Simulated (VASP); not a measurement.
# PmTe (F-43m) in VASP: single point with PBE

Aim: the single point of PmTe with PBE.

Program: VASP 6.6.1. These are calculated values, not measurements. Logs are shortened: lines on timing, memory, paths and dates and some standing lists are left out, and cuts for length are marked.

## Step 1: The cell of the first run

The structure is cubic, space group F-43m (No. 216). Conventional cell: a = 6.862 Å, b = 6.862 Å, c = 6.862 Å, α = 90.00°, β = 90.00°, γ = 90.00°. Within 3.9 Å of Pm (site symmetry -43m) lie 4 Te at 2.97 Å. Within 3.9 Å of Te (site symmetry -43m) lie 4 Pm at 2.97 Å.

## Step 2: Single point, PBE, collinear spin

Contents of INCAR:

```
  PREC = Accurate
  ENCUT = 600
  EDIFF = 1E-6
  ISMEAR = 0
  SIGMA = 0.05
  LREAL = False
  LASPH = True
  NELM = 200
  ALGO = Normal
  ISIF = 2
  LWAVE = False
  LCHARG = False
  ISPIN = 2
  MAGMOM = 5.07 -0.05
  LORBIT = 11
  LMAXMIX = 6
  GGA = PE
  NBANDS = 22
  GGA_COMPAT = False
```

Contents of KPOINTS:

```
regular mesh
0
Gamma
  5 5 5
```

Contents of POSCAR:

```
PmTe
1.0
    0.0000000000      3.4307857200      3.4307857200
    3.4307857200      0.0000000000      3.4307857200
    3.4307857200      3.4307857200      0.0000000000
Pm Te
1 1
Direct
    0.0000000000      0.0000000000      0.0000000000
    0.2500000000      0.2500000000      0.2500000000
```

Potentials or basis: VASP PAW PBE potentials, release 64 (Pm, Te).

Command:

```bash
cat potpaw_PBE.64/Pm/POTCAR potpaw_PBE.64/Te/POTCAR > POTCAR
mpirun -np 1 vasp_std > vasp.out
```

OUTCAR:

```text
PREC = Accurate
   ENCUT = 600
   EDIFF = 1E-6
   ISMEAR = 0
   LREAL = False
   LASPH = True
   NELM = 200
   ISIF = 2
   ISPIN = 2
   LORBIT = 11
   GGA = PE

 ion  position               nearest neighbor table
   1  0.000  0.000  0.000-   2 2.97   2 2.97   2 2.97   2 2.97
   2  0.250  0.250  0.250-   1 2.97   1 2.97   1 2.97   1 2.97

  LATTYP: Found a face centered cubic cell.
 ALAT       =     6.8615714400

  Lattice vectors:

 A1 = (   0.0000000000,   3.4307857200,   3.4307857200)
 A2 = (   3.4307857200,   0.0000000000,   3.4307857200)
 A3 = (   3.4307857200,   3.4307857200,   0.0000000000)

Analysis of symmetry for initial positions (statically):
=====================================================================
 Subroutine PRICEL returns:
 Original cell was already a primitive cell.

 Routine SETGRP: Setting up the symmetry group for a
 face centered cubic supercell.

 Subroutine GETGRP returns: Found 24 space group operations
 (whereof 24 operations were pure point group operations)
 out of a pool of 48 trial point group operations.

The static configuration has the point symmetry T_d .

Analysis of symmetry for dynamics (positions and initial velocities):
=====================================================================
 Subroutine PRICEL returns:
 Original cell was already a primitive cell.

 Routine SETGRP: Setting up the symmetry group for a
 face centered cubic supercell.

 Subroutine GETGRP returns: Found 24 space group operations
 (whereof 24 operations were pure point group operations)
 out of a pool of 48 trial point group operations.

The dynamic configuration has the point symmetry T_d .

Analysis of structural, dynamic, and magnetic symmetry:
=====================================================================
 Subroutine PRICEL returns:
 Original cell was already a primitive cell.

 Routine SETGRP: Setting up the symmetry group for a
 face centered cubic supercell.

 Subroutine GETGRP returns: Found 24 space group operations
 (whereof 24 operations were pure point group operations)
 out of a pool of 48 trial point group operations.

The overall configuration has the point symmetry T_d .

 Subroutine INISYM returns: Found 24 space group operations
 (whereof 24 operations are pure point group operations),
 and found     1 'primitive' translations

[... 96 lines left out ...]
   IALGO  =     38    algorithm
   IMIX   =      4    mixing-type and parameters
     AMIX     =   0.40;   BMIX     =  1.00
     AMIX_MAG =   1.60;   BMIX_MAG =  1.00
  volume/ion in A,a.u.               =      40.38       272.51
  Fermi-wavevector in a.u.,A,eV,Ry     =   1.044907  1.974588 14.855260  1.091831
  Thomas-Fermi vector in A             =   2.179680
   LORBIT       =     11    0 simple, 1 ext, 2 COOP (PROOUT), +10 PAW based schemes
   GGA     = PE    functional components
   LHFCALC =     F    Hartree Fock is set to
   AEXX    =    0.0000 exact exchange contribution
   IVDW    =     0    specifies the selected vdW correction
   LEPSILON=     F    determine dielectric tensor
   LRPA    =     F    only Hartree local field effects (RPA)
 spin polarized calculation
 Gauss-broadening in eV      SIGMA  =   0.05
  energy-cutoff  :      600.00
  volume of cell :       80.76
 maximum number of plane-waves:      2733
   NGX = 19   NGY = 19   NGZ = 19

 number of electron      21.0000002 magnetization       4.9999996

 Free energy of the ion-electron system (eV)
  ---------------------------------------------------
  ext. energy  EPLUGINS =         0.00000000
  ---------------------------------------------------
  free energy    TOTEN  =       -12.99348910 eV

  energy without entropy =      -12.96437592  energy(sigma->0) =      -12.97893251

 E-fermi :   5.0049     XC(G=0):  -8.3670

 val. band max:        5.0031690207   @ k =   0.4000   0.4000   0.0000
 cond. band min:       5.0055837656   @ k =  -0.2000   0.2000   0.0000
 fundamental gap:      0.0024147449
 Fermi energy:         5.0049320186

 spin component 1

 k-point     1 :       0.0000    0.0000    0.0000
  band No.  band energies     occupation
      1     -33.9717      1.00000
      2     -14.5015      1.00000
      3     -14.5015      1.00000
      4     -14.5015      1.00000
      5      -6.8127      1.00000
      6       1.6060      1.00000
[... 239 lines left out ...]
     21      10.2917      0.00000
     22      10.9821      0.00000
 Fermi energy:         5.0049320186

 spin component 2

 k-point     1 :       0.0000    0.0000    0.0000
  band No.  band energies     occupation
      1     -31.8231      1.00000
      2     -12.9467      1.00000
      3     -12.9467      1.00000
      4     -12.9467      1.00000
      5      -6.7836      1.00000
      6       1.8106      1.00000
[... 239 lines left out ...]
     21      10.8797      0.00000
     22      11.5865      0.00000

------------------------ aborting loop because EDIFF is reached ----------------------------------------

  FORCE on cell =-STRESS in cart. coord.  units (eV):
  Direction    XX          YY          ZZ          XY          YZ          ZX
  --------------------------------------------------------------------------------------
  -------------------------------------------------------------------------------------
  Total        3.2114584      3.2114584      3.2114584     -0.0000000      0.0000000      0.0000000
  in kB       63.7091938     63.7091938     63.7091938     -0.0000000      0.0000000      0.0000000
  external PRESSURE =      63.7091938 kB  Pullay stress =       0.0000000 kB

 VOLUME and BASIS-vectors are now :
 -----------------------------------------------------------------------------
  energy-cutoff  :      600.00
  volume of cell :       80.76
      direct lattice vectors                 reciprocal lattice vectors
     0.000000000  3.430785720  3.430785720    -0.145739210  0.145739210  0.145739210
     3.430785720  0.000000000  3.430785720     0.145739210 -0.145739210  0.145739210
     3.430785720  3.430785720  0.000000000     0.145739210  0.145739210 -0.145739210

 POSITION                                       TOTAL-FORCE (eV/Angst)
 -----------------------------------------------------------------------------------
      0.00000      0.00000      0.00000        -0.000000     -0.000000     -0.000000
      1.71539      1.71539      1.71539         0.000000      0.000000      0.000000
 -----------------------------------------------------------------------------------
    total drift:                                0.000000      0.000000      0.000000

  FREE ENERGIE OF THE ION-ELECTRON SYSTEM (eV)
  ---------------------------------------------------
  free  energy   TOTEN  =       -12.9934890989 eV

  energy  without entropy=      -12.9643759152  energy(sigma->0) =      -12.97893251

 total charge

# of ion       s       p       d       f       tot
--------------------------------------------------
    1        2.014   5.545   0.415   4.507  12.481
    2        1.348   2.208   0.019   0.000   3.576
--------------------------------------------------
tot          3.362   7.753   0.435   4.507  16.057

 magnetization (x)

# of ion       s       p       d       f       tot
--------------------------------------------------
    1       -0.014   0.010   0.104   4.466   4.567
    2       -0.006  -0.055   0.014   0.000  -0.047
--------------------------------------------------
tot         -0.020  -0.045   0.118   4.466   4.519
```

OSZICAR:

```text
N       E                     dE             d eps       ncg     rms          rms(c)
DAV:   1     0.183098045576E+03    0.18310E+03   -0.86479E+03   886   0.125E+03
DAV:   2     0.208846963798E+02   -0.16221E+03   -0.14518E+03  1022   0.234E+02
DAV:   3    -0.969645025505E+01   -0.30581E+02   -0.29573E+02  1110   0.108E+02
[... 17 lines left out ...]
DAV:  21    -0.129931338828E+02   -0.22905E-03   -0.18422E-04  1326   0.909E-02    0.974E-01
DAV:  22    -0.129934091859E+02   -0.27530E-03   -0.62509E-04  1204   0.194E-01    0.440E-01
DAV:  23    -0.129934736509E+02   -0.64465E-04   -0.19539E-04  1382   0.975E-02    0.198E-01
DAV:  24    -0.129934814542E+02   -0.78034E-05   -0.31874E-05  1528   0.411E-02    0.134E-01
DAV:  25    -0.129934881831E+02   -0.67288E-05   -0.46730E-05  1100   0.491E-02    0.237E-02
DAV:  26    -0.129934890989E+02   -0.91579E-06   -0.53424E-06  1272   0.169E-02
   1 F= -.12993489E+02 E0= -.12978933E+02  d E =-.291132E-01  mag=     5.0000
```

Run time: 1.8 min. Hardware: 1 thread of Intel Xeon (Emerald Rapids), shared host; peak memory 0.31 GiB.

What came out:

```yaml
Free_energy: -12.9935 eV
Pressure: 6.4 GPa
Band_gap_on_the_k_mesh: zero (filled and empty bands overlap)
Net_moment: 5.00 μB per cell
Site_moments: Pm +4.57; Te -0.05 μB
Valence_electrons_inside_the_program's_atomic_spheres: Pm 12.48; Te 3.58
```

Caveat: the magnetic or orbital state may not be the lowest; the cell stands under pressure; spin-orbit coupling is left out, which moves the levels of the heavy elements; semilocal functionals describe open f shells poorly, which spoils levels, moments and volumes.
